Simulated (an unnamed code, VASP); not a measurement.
## One calculation of AlAs, two programs

File INCAR:

```
SYSTEM = AlAs
  PREC = Accurate
  ENCUT = 500
  EDIFF = 1E-6
  ISMEAR = 0
  SIGMA = 0.05
  LREAL = .False.
  LASPH = .True.
  NELM = 120
  ALGO = Normal
  ISIF = 2
  LWAVE = .False.
  LCHARG = .False.
  GGA = PE
  NBANDS = 11
  GGA_COMPAT = .False.
```

The input KPOINTS:

```
Automatic mesh
0
Gamma
  8 8 8
  0 0 0
```

File POSCAR:

```
AlAs
1.0
    0.0000000000      2.9352761534      2.9352761534
    2.9352761534      0.0000000000      2.9352761534
    2.9352761534      2.9352761534      0.0000000000
Al As
1 1
Direct
    0.0000000000      0.0000000000      0.0000000000
    0.7500000000      0.7500000000      0.7500000000
```

Input for the unnamed code:

```yaml
crystal:
  lattice:
    - [0.0, 2.9352761534, 2.9352761534]
    - [2.9352761534, 0.0, 2.9352761534]
    - [2.9352761534, 2.9352761534, 0.0]
  atoms:
    - { symbol: Al, position: [0.0, 0.0, 0.0] }
    - { symbol: As, position: [0.75, 0.75, 0.75] }
basis:
  ecutwfc: 420
kpoints:
  mp_grid: { grid: [8, 8, 8] }
hamiltonian:
  xc: pbe
  pseudopotentials: { kind: paw, paw: { folder: soft_1 } }
scf:
  occupations: { method: gaussian, width: 0.05 }
output:
  forces: true
  stress: true
  eigenvalues: true
  write_density: true
  write_potential: true
  elf: true
  volumetric_format: npy
```

Change from the starting cell: mode 4 frozen in at +0.000 Å, equal normal strain along x, y and z +0.0250.

Alike in both runs: task single point; functional PBE; k mesh 8 × 8 × 8; occupations gaussian, width 0.05 eV; no spin polarisation.

```csv
,VASP,unnamed code
version,VASP 6.6.1,unnamed code
potentials or method,"VASP PAW PBE potentials, release 64 (Al, As), cutoff 500 eV","scalar-relativistic, plane waves, PAW"
valence electrons in the cell,8,18
```

|  | VASP | unnamed code | unnamed code less VASP |
| --- | --- | --- | --- |
| gap on the k mesh at the Fermi level (eV) | 1.22 | 1.22 | -0.001 |
| least direct gap on the mesh (eV) | 1.22 | 1.22 | -0.001 |
| pressure (GPa) | -4.1 | -4.2 | -0.11 |

VASP's potentials hold 8 valence electrons a cell and the unnamed code's 18, so a difference there can come from the potentials and not from the codes.

Cost of the runs:

- unnamed code: 5.1 s of wall time on 1 thread of an Arm Neoverse N1, started by `dft run input.yaml --threads 1 --pin off --max-ram 2048MiB --backend cpu --events-out ev --progress --plain --runs-dir out`.

Each run was timed once on a host shared with other jobs, which can slow it. A run may also have computed things that aren't shown. The unnamed code was a development build.
